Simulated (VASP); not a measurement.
Input of a VASP 6.6.1 run:

File INCAR:

```
SYSTEM = Y3Ge
  PREC = Accurate
  ENCUT = 520
  EDIFF = 1E-6
  ISMEAR = -1
  SIGMA = 0.05
  LREAL = .FALSE.
  LASPH = .TRUE.
  NELM = 60
  ALGO = Fast
  ISIF = 2
  LWAVE = .FALSE.
  LCHARG = .FALSE.
  GGA = RP
  NBANDS = 32
```

File KPOINTS:

```
regular mesh
0
G
  5 5 5
  0 0 0
```

Contents of POSCAR:

```
Y3Ge
1.0
   -2.2653940000      2.2653940000      5.1970200000
    2.2653940000     -2.2653940000      5.1970200000
    2.2653940000      2.2653940000     -5.1970200000
Y Ge
3 1
Direct
    0.5000000000      0.5000000000      0.0000000000
    0.2500000000      0.7500000000      0.5000000000
    0.7500000000      0.2500000000      0.5000000000
    0.0000000000      0.0000000000      0.0000000000
```

Potentials or basis: VASP PAW PBE potentials, release 64 (Y_sv, Ge_d).

Launch:

```sh
$ cat potpaw_PBE.64/Y_sv/POTCAR potpaw_PBE.64/Ge_d/POTCAR > POTCAR
$ mpirun -np 1 vasp_std > vasp.out
```

(1) Predict the pressure.

(2) Predict the band gap on the k mesh.

Answers

(1) 1.5 GPa.

(2) zero (an odd number of electrons rules out a gap without spin polarisation).

Caveat: the PAW data sets were made with another functional, which shifts forces and pressure a little.

The RPBE single point behind this (4 atoms in its input) needed 6.1 min of wall time on one MPI rank of Intel Xeon Platinum 8488C (Sapphire Rapids). The host was shared with other jobs.
